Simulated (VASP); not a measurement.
# Mo3F in VASP: a series of runs

The runs below take Mo3F through single point, with PBE.

All numbers are computed with VASP 6.6.1; they aren't measurements. Logs are shortened: lines on timing, memory, paths and dates and some standing lists are left out, and cuts for length are marked.

### Step 1. The cell of the first run

The cell holds a slab with vacuum, 4 atoms: a = 2.737 Å, b = 2.737 Å, c = 21.308 Å, α = 90.00°, β = 90.00°, γ = 109.47°.

### Step 2. Single point, PBE, collinear spin

The input, INCAR:

```
SYSTEM = Mo3F
PREC     = Accurate       ! precision mode
ENCUT    = 520            ! plane-wave cutoff, eV
EDIFF    = 1E-6           ! SCF threshold, eV
ISMEAR   = 0              ! smearing method
SIGMA    = 0.1            ! smearing width, eV
LREAL    = .FALSE.        ! projectors in reciprocal space
LASPH    = .TRUE.         ! aspherical terms in the spheres
NELM     = 150            ! most SCF steps
ALGO     = Normal         ! electronic algorithm
ISIF     = 2              ! what is computed and relaxed
LWAVE    = .FALSE.        ! write WAVECAR
LCHARG   = .TRUE.         ! write CHGCAR
ISPIN    = 2              ! spin polarisation
MAGMOM   = 0 0 0 1        ! initial moments
LORBIT   = 11             ! projections on sites
LMAXMIX  = 4              ! l up to which the mixer works
LDIPOL   = .TRUE.       
IDIPOL   = 3            
DIPOL    = 0.5 0.5 0.336
GGA      = PE             ! functional
LELF     = .TRUE.         ! ELF
LVHAR    = .TRUE.       
LVACPOTAV= .TRUE.       
NBANDS   = 36             ! bands
```

The input, KPOINTS:

```
Automatic mesh
0
G
  10 10 1
  0 0 0
```

The input, POSCAR:

```
Mo3F
1.0
    2.7370203482      0.0000000000      0.0000000000
   -0.9123401161      2.5804875313      0.0000000000
    0.0000000000      0.0000000000     21.3082144315
Mo F
3 1
Direct
    0.5000000000      0.5000000000      0.1877210319
    0.0000000000      0.0000000000      0.2888163121
    0.5000000000      0.5000000000      0.3899066465
    0.5000000000      0.5000000000      0.4790741366
```

Potentials or basis: VASP PAW PBE potentials, release 64 (Mo_sv, F).

Run with:

```console
$ cat potpaw_PBE.64/Mo_sv/POTCAR potpaw_PBE.64/F/POTCAR > POTCAR
$ mpirun -np 1 vasp_std > vasp.out
```

OUTCAR:

```text
SYSTEM = Mo3F
   PREC = Accurate
   ENCUT = 520
   EDIFF = 1E-6
   ISMEAR = 0
   LREAL = .FALSE.
   LASPH = .TRUE.
   NELM = 150
   ISIF = 2
   ISPIN = 2
   LORBIT = 11
   GGA = PE

 ion  position               nearest neighbor table
   1  0.500  0.500  0.188-   2 2.67   2 2.67   2 3.10   2 3.10
   2  0.000  0.000  0.289-   3 2.67   3 2.67   1 2.67   1 2.67   3 3.10   3 3.10   1 3.10   1 3.10

   3  0.500  0.500  0.390-   4 1.90   2 2.67   2 2.67   2 3.10   2 3.10
   4  0.500  0.500  0.479-   3 1.90

  LATTYP: Found a base centered orthorhombic cell.
 ALAT       =     3.1604388696
 B/A-ratio  =     1.4142135624
 C/A-ratio  =     6.7421694614

  Lattice vectors:

 A1 = (   2.7370203482,   0.0000000000,   0.0000000000)
 A2 = (  -0.9123401161,   2.5804875313,   0.0000000000)
 A3 = (   0.0000000000,   0.0000000000,  21.3082144315)

Analysis of symmetry for initial positions (statically):
=====================================================================
 Subroutine PRICEL returns:
 Original cell was already a primitive cell.

 Routine SETGRP: Setting up the symmetry group for a
 base centered orthorhombic supercell.

 Subroutine GETGRP returns: Found  4 space group operations
 (whereof  4 operations were pure point group operations)
 out of a pool of  8 trial point group operations.

The static configuration has the point symmetry C_2v.

Analysis of symmetry for dynamics (positions and initial velocities):
=====================================================================
 Subroutine PRICEL returns:
 Original cell was already a primitive cell.

 Routine SETGRP: Setting up the symmetry group for a
 base centered orthorhombic supercell.

 Subroutine GETGRP returns: Found  4 space group operations
 (whereof  4 operations were pure point group operations)
 out of a pool of  8 trial point group operations.

The dynamic configuration has the point symmetry C_2v.

Analysis of structural, dynamic, and magnetic symmetry:
=====================================================================
 Subroutine PRICEL returns:
 Original cell was already a primitive cell.

 Routine SETGRP: Setting up the symmetry group for a
 base centered orthorhombic supercell.

 Subroutine GETGRP returns: Found  4 space group operations
 (whereof  4 operations were pure point group operations)
 out of a pool of  8 trial point group operations.

The overall configuration has the point symmetry C_2v.

 Subroutine INISYM returns: Found  4 space group operations
 (whereof  4 operations are pure point group operations),
 and found     1 'primitive' translations

----------------------------------------------------------------------------------------

                                     Primitive cell

  volume of cell :     150.4967

  direct lattice vectors                    reciprocal lattice vectors
     2.737020348  0.000000000  0.000000000     0.365360820  0.129174557  0.000000000
    -0.912340116  2.580487531  0.000000000     0.000000000  0.387523671  0.000000000
     0.000000000  0.000000000 21.308214432     0.000000000  0.000000000  0.046930258

  length of vectors
     2.737020348  2.737020348 21.308214432     0.387523671  0.387523671  0.046930258

  position of ions in fractional coordinates (direct lattice)
     0.500000000  0.500000000  0.187721032
     0.000000000  0.000000000  0.288816312
     0.500000000  0.500000000  0.389906647
     0.500000000  0.500000000  0.479074137

  ion indices of the primitive-cell ions
   primitive index   ion index
                 1           1
                 2           2
                 3           3
                 4           4

----------------------------------------------------------------------------------------

 KPOINTS: Automatic mesh

Automatic generation of k-mesh.
 Grid dimensions read from file:
 generate k-points for:   10   10    1

 Generating k-lattice:

  Cartesian coordinates                     Fractional coordinates (reciprocal lattice)
     0.036536082  0.012917456  0.000000000     0.100000000  0.000000000  0.000000000
     0.000000000  0.038752367  0.000000000     0.000000000  0.100000000  0.000000000
     0.000000000  0.000000000  0.046930258     0.000000000  0.000000000  1.000000000

  Length of vectors
     0.038752367  0.038752367  0.046930258

  Shift w.r.t. Gamma in fractional coordinates (k-lattice)
     0.000000000  0.000000000  0.000000000

 Subroutine IBZKPT returns following result:
 ===========================================

 Found     31 irreducible k-points:

 Following reciprocal coordinates:
            Coordinates               Weight
  0.000000  0.000000  0.000000      1.000000
  0.100000 -0.000000  0.000000      4.000000
  0.200000 -0.000000  0.000000      4.000000
  0.300000 -0.000000  0.000000      4.000000
  0.400000  0.000000  0.000000      4.000000
  0.500000 -0.000000  0.000000      2.000000
[... 16 lines left out ...]
  0.300000  0.300000  0.000000      2.000000
  0.400000  0.300000  0.000000      4.000000
 [... further k-points ...]
   k-points           NKPTS =     31   k-points in BZ     NKDIM =     31   number of bands    NBANDS=     36
   number of dos      NEDOS =    301   number of ions     NIONS =      4
   total plane-waves  NPLWV =  64000
   dimension x,y,z NGX =    20 NGY =   20 NGZ =  160
   dimension x,y,z NGXF=    40 NGYF=   40 NGZF=  320
   ions per type =               3   1
   NGX,Y,Z   is equivalent  to a cutoff of  12.15, 12.15, 12.48 a.u.
   NGXF,Y,Z  is equivalent  to a cutoff of  24.30, 24.30, 24.97 a.u.
 SYSTEM =  Mo3F
   PREC   = accura    normal or accurate (medium, high low for compatibility)
   ISTART =      0    job   : 0-new  1-cont  2-samecut
   ICHARG =      2    charge: 1-file 2-atom 10-const
   ISPIN  =      2    spin polarized calculation?
   LNONCOLLINEAR =      F non collinear calculations
   LSORBIT =      F    spin-orbit coupling
   LASPH  =      T    aspherical Exc in radial PAW
   ENCUT  =  520.0 eV  38.22 Ry    6.18 a.u.   5.09  5.09 39.62*2*pi/ulx,y,z
   NELM   =    150;   NELMIN=  2; NELMDL= -5     # of ELM steps
   EDIFF  = 0.1E-05   stopping-criterion for ELM
   LREAL  =      F    real-space projection
   EDIFFG = 0.1E-04   stopping-criterion for IOM
   NSW    =      0    number of steps for IOM
   IBRION =     -1    ionic relax: 0-MD 1-quasi-New 2-CG
   NFREE  =      0    steps in history (QN), initial steepest desc. (CG)
   ISIF   =      2    stress and relaxation
   ISYM   =      2    0-nonsym 1-usesym 2-fastsym
   POTIM  = 0.5000    time-step for ionic-motion
   TEBEG  =    0.0;   TEEND  =   0.0 temperature during run
   PSTRESS=    0.0 pullay stress
   NELECT =      49.0000    total number of electrons
   NUPDOWN=      -1.0000    fix difference up-down
   EMIN   =  10.00;   EMAX   =-10.00  energy-range for DOS
   EFERMI =   0.00;   METHOD = LEGACY
   ISMEAR =     0;   SIGMA  =   0.10  broadening in eV -4-tet -1-fermi 0-gaus
   EFERMI_NEDOS =   21; number of points for ismear=-14 and -15
   IALGO  =     38    algorithm
   IMIX   =      4    mixing-type and parameters
     AMIX     =   0.40;   BMIX     =  1.00
     AMIX_MAG =   1.60;   BMIX_MAG =  1.00
  volume/ion in A,a.u.               =      37.62       253.90
  Fermi-wavevector in a.u.,A,eV,Ry     =   1.126241  2.128286 17.257878  1.268418
  Thomas-Fermi vector in A             =   2.262922
   LORBIT       =     11    0 simple, 1 ext, 2 COOP (PROOUT), +10 PAW based schemes
   GGA     = PE    functional components
   LHFCALC =     F    Hartree Fock is set to
   AEXX    =    0.0000 exact exchange contribution
   IVDW    =     0    specifies the selected vdW correction
   LEPSILON=     F    determine dielectric tensor
   LRPA    =     F    only Hartree local field effects (RPA)
 spin polarized calculation
 Gauss-broadening in eV      SIGMA  =   0.10
  energy-cutoff  :      520.00
  volume of cell :      150.50
 maximum number of plane-waves:      4094
   NGX = 11   NGY = 11   NGZ = 79

 dipolmoment           0.000000      0.000000     -0.003015 electrons x Angstroem

 number of electron      49.0000002 magnetization       0.0147573

 number of electron      49.0000002 magnetization      -0.0000608

 dipolmoment           0.000000      0.000000      0.139099 electrons x Angstroem

 Free energy of the ion-electron system (eV)
  ---------------------------------------------------
  ext. energy  EPLUGINS =         0.00000000
  ---------------------------------------------------
  free energy    TOTEN  =       -35.36110194 eV

  energy without entropy =      -35.34482961  energy(sigma->0) =      -35.35296577

 E-fermi :  -0.0848     XC(G=0):  -5.5994

 val. band max:       -0.0864402102   @ k =  -0.4000   0.4000   0.0000
 cond. band min:      -0.0497463370   @ k =  -0.2000   0.2000   0.0000
 fundamental gap:      0.0366938732
 Fermi energy:        -0.0848191868

 spin component 1

 k-point     1 :       0.0000    0.0000    0.0000
  band No.  band energies     occupation
      1     -61.5003      1.00000
      2     -61.2106      1.00000
      3     -61.0324      1.00000
      4     -36.0645      1.00000
      5     -35.5012      1.00000
      6     -35.0976      1.00000
[... 925 lines left out ...]
     35       8.8270      0.00000
     36      10.4659      0.00000

 [... further k-points ...]

 spin component 2

 k-point     1 :       0.0000    0.0000    0.0000
  band No.  band energies     occupation
      1     -61.5003      1.00000
      2     -61.2106      1.00000
      3     -61.0325      1.00000
      4     -36.0645      1.00000
      5     -35.5012      1.00000
      6     -35.0976      1.00000
[... 925 lines left out ...]
     35       8.8269      0.00000
     36      10.4658      0.00000

 [... further k-points ...]

------------------------ aborting loop because EDIFF is reached ----------------------------------------

  FORCE on cell =-STRESS in cart. coord.  units (eV):
  Direction    XX          YY          ZZ          XY          YZ          ZX
  --------------------------------------------------------------------------------------
  -------------------------------------------------------------------------------------
  Total       -0.6933231     -0.2966176     -0.1910360      0.5610263      0.0000000      0.0000000
  in kB       -7.3810718     -3.1577712     -2.0337570      5.9726490      0.0000000      0.0000000
  external PRESSURE =      -4.1908666 kB  Pullay stress =       0.0000000 kB

 VOLUME and BASIS-vectors are now :
 -----------------------------------------------------------------------------
  energy-cutoff  :      520.00
  volume of cell :      150.50
      direct lattice vectors                 reciprocal lattice vectors
     2.737020348  0.000000000  0.000000000     0.365360820  0.129174557  0.000000000
    -0.912340116  2.580487531  0.000000000     0.000000000  0.387523671  0.000000000
     0.000000000  0.000000000 21.308214432     0.000000000  0.000000000  0.046930258

 POSITION                                       TOTAL-FORCE (eV/Angst)
 -----------------------------------------------------------------------------------
      0.91234      1.29024      4.00000         0.000000      0.000000      0.131725
      0.00000      0.00000      6.15416         0.000000      0.000000     -0.909771
      0.91234      1.29024      8.30821        -0.000000      0.000000      1.584072
      0.91234      1.29024     10.20821         0.000000      0.000000     -0.806027
 -----------------------------------------------------------------------------------
    total drift:                               -0.000000     -0.000000      0.001604

  FREE ENERGIE OF THE ION-ELECTRON SYSTEM (eV)
  ---------------------------------------------------
  free  energy   TOTEN  =       -35.3611019365 eV

  energy  without entropy=      -35.3448296113  energy(sigma->0) =      -35.35296577

 vacuum level on the upper side and lower side of the slab         8.093         4.528

 total charge

# of ion       s       p       d       tot
------------------------------------------
    1        2.374   6.129   3.910  12.413
    2        2.389   6.214   3.963  12.566
    3        2.374   6.190   3.901  12.466
    4        1.753   4.263   0.000   6.016
--------------------------------------------------
tot          8.890  22.796  11.775  43.461

 magnetization (x)

# of ion       s       p       d       tot
------------------------------------------
    1       -0.000  -0.000  -0.000  -0.000
    2       -0.000   0.000  -0.000  -0.000
    3       -0.000  -0.000  -0.000  -0.000
    4       -0.000  -0.000   0.000  -0.000
--------------------------------------------------
tot         -0.000  -0.000  -0.000  -0.000
```

It took 8.2 min on 1 thread of Intel Xeon Platinum 8259CL at 2.50GHz (Skylake/Cascade Lake), shared host; peak memory 0.43 GiB.

Results:

- Free energy: -35.3611 eV
- Largest force: 1.584 eV/Å
- Net moment: 0.00 μB per cell
- Valence electrons inside the program's atomic spheres: Mo 12.41, 12.57, 12.47; F 6.02

Forces on the atoms (eV/Å):
```
Mo   0.000  0.000  0.132
Mo   0.000  0.000 -0.910
Mo   0.000  0.000  1.584
F    0.000  0.000 -0.806
```

Levels at points of the mesh, in eV from the Fermi level:
Spin up:
```csv
k point,band 23,band 24,band 25,band 26,band 27,band 28
"(0.00, 0.00, 0.00)",-1.28,-0.77,-0.62,0.96,1.17,1.42
"(0.50, 0.00, 0.00)",-0.46,0.69,1.40,1.63,1.79,2.19
"(0.50, 0.50, 0.00)",-0.08,0.70,1.10,1.81,3.00,3.41
```
Spin down:
```tsv
k point	band 22	band 23	band 24	band 25	band 26	band 27	band 28	band 29
(0.00, 0.00, 0.00)	-1.49	-1.28	-0.77	-0.62	0.95	1.17	1.42	1.51
(0.50, 0.00, 0.00)	-2.05	-0.46	0.69	1.40	1.63	1.79	2.19	2.49
(0.50, 0.50, 0.00)	-2.40	-0.08	0.70	1.10	1.81	3.00	3.41	3.93
```

(Part 1 of 2 ends here.)
